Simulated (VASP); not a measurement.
Set up this calculation in VASP 6.6.1, as the native input.

```yaml
Task: single point
Functional: PBE
Potentials_or_basis: VASP PAW PBE potentials, release 64 (Ag, P)
Cutoff: 500 eV
k_mesh: 4 × 4 × 4
Occupations: gaussian, width 0.1 eV
Spin: no spin polarisation
Dipole_correction: no
Further_INCAR_settings: ALGO = Normal; EDIFF = 1e-06; NBANDS = 30
```

The structure of Ag3P2 lies in POSCAR:

```
Ag3P2
1.0
    4.4139805200      0.0000000000      0.0000000000
    0.0000000000      4.4139805200      0.0000000000
    0.0000000000      0.0000000000      6.2423111100
Ag P
3 2
Direct
    0.0000000000      0.0000000000      0.0000000000
    0.5000000000      0.5000000000      0.5000000000
    0.0000000000      0.0000000000      0.5000000000
    0.5000000000      0.0000000000      0.7500000000
    0.0000000000      0.5000000000      0.2500000000
```

This cell differs from its parent crystal: atoms taken out.

The input as run:

INCAR

```
PREC = Accurate
ENCUT = 500
EDIFF = 1E-6
ISMEAR = 0
SIGMA = 0.1
LREAL = False
LASPH = True
NELM = 120
ALGO = Normal
ISIF = 2
LWAVE = False
LCHARG = False
GGA = PE
NBANDS = 30
GGA_COMPAT = False
```

KPOINTS

```
Automatic mesh
0
Gamma
  4 4 4
```

Potentials or basis: VASP PAW PBE potentials, release 64 (Ag, P).

Command:

```bash
$ cat potpaw_PBE.64/Ag/POTCAR potpaw_PBE.64/P/POTCAR > POTCAR
$ mpirun -np 1 vasp_std > vasp.out
```

Results of the run:

| Quantity | Value |
| --- | --- |
| Pressure | -7.8 GPa |
| Largest force | 0.401 eV/Å |
| Band gap on the k mesh | zero (an odd number of electrons rules out a gap without spin polarisation) |

Caveat: the cell differs from its parent crystal (atoms taken out); the cell stands under tension.

It took 38 s on 1 thread of Intel(R) Xeon(R) Processor (Emerald Rapids), on a shared host, peak memory 0.23 GiB.
